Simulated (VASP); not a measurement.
Here is a VASP 6.6.1 calculation.

File INCAR:

```
  PREC = Accurate
  ENCUT = 520
  EDIFF = 1E-6
  ISMEAR = -1
  SIGMA = 0.01
  LREAL = F
  LASPH = T
  NELM = 120
  ALGO = Normal
  ISIF = 2
  LWAVE = F
  LCHARG = T
  GGA = PE
  LELF = T
  LVHAR = T
  NBANDS = 102
  NELECT = 170.0
  GGA_COMPAT = F
```

KPOINTS

```
Automatic mesh
0
Gamma
  1 1 1
```

POSCAR

```
YHf7O15
1.0
    0.0000000000      5.0697034800      5.1017273300
    5.2943205200      0.0000000000      5.1017273300
    5.2943205200      5.0697034800      0.0000000000
Hf Y O
7 1 15
Direct
    0.2624000354      0.0121256124      0.0157400976
    0.2733997533      0.4820492840      0.9946763828
    0.7882521379      0.9891321505      0.4877455660
    0.1874579755      0.0558447178      0.5018342117
    0.7180598357      0.5259676455      0.0062067836
    0.2547419650      0.5037072327      0.4670513341
    0.7435314461      0.9914575934      0.9801957964
    0.7404137163      0.5255763263      0.5073010711
    0.0078371599      0.3004715556      0.0730058325
    0.6591647031      0.6839790121      0.2005567810
    0.3758903777      0.4582482826      0.6891661924
    0.8192986117      0.9038640411      0.2501639360
    0.1125431477      0.3976172022      0.3442101928
    0.5992380065      0.9198590559      0.8261988122
    0.3348038252      0.6695526738      0.0967498167
    0.8533695053      0.1578948501      0.6011360746
    0.1380532276      0.8623789143      0.3921142685
    0.6281872833      0.3576925325      0.9112191201
    0.3873764639      0.1039916234      0.1527302723
    0.8811791449      0.6183388624      0.6537832115
    0.2114236738      0.1407770386      0.7133544752
    0.0740280046      0.7939909453      0.8410647653
    0.5648558243      0.2895900757      0.3497546688
```

Potentials or basis: VASP PAW PBE potentials, release 64 (Hf_pv, Y_sv, O).

Launch:

```bash
$ cat potpaw_PBE.64/Hf_pv/POTCAR potpaw_PBE.64/Y_sv/POTCAR potpaw_PBE.64/O/POTCAR > POTCAR
$ mpirun -np 1 vasp_gam > vasp.out
```

Predict the largest force.

0.205 eV/Å.

Forces on the atoms (eV/Å):
```
Hf   0.011  0.073  0.050
Hf  -0.020  0.052  0.022
Hf  -0.010  0.065  0.038
Hf   0.117 -0.167 -0.027
Hf   0.032  0.001 -0.029
Hf  -0.057  0.003  0.030
Hf  -0.023 -0.007 -0.089
Y   -0.007  0.003 -0.002
O   -0.051 -0.049 -0.014
O   -0.115 -0.097  0.067
O    0.061 -0.058 -0.061
O    0.061 -0.058  0.029
O   -0.111  0.096  0.063
O    0.026  0.002  0.012
O    0.002  0.021  0.003
O   -0.127  0.102 -0.053
O    0.028 -0.052 -0.017
O    0.085  0.015 -0.047
O   -0.028 -0.044 -0.007
O    0.081  0.037  0.046
O   -0.038  0.018 -0.018
O    0.027  0.027 -0.006
O    0.054  0.017  0.013
```

Caveat: the k points lie up to 1.06 Å⁻¹ apart, too coarse for converged energies, forces and pressures; the cell carries a net charge on a neutralising background, which shifts energy and pressure.

The PBE single point behind this (23 atoms in its input) needed 4.6 min of wall time on one MPI rank of Intel Xeon 8481C. The host was shared, so the time is rough.
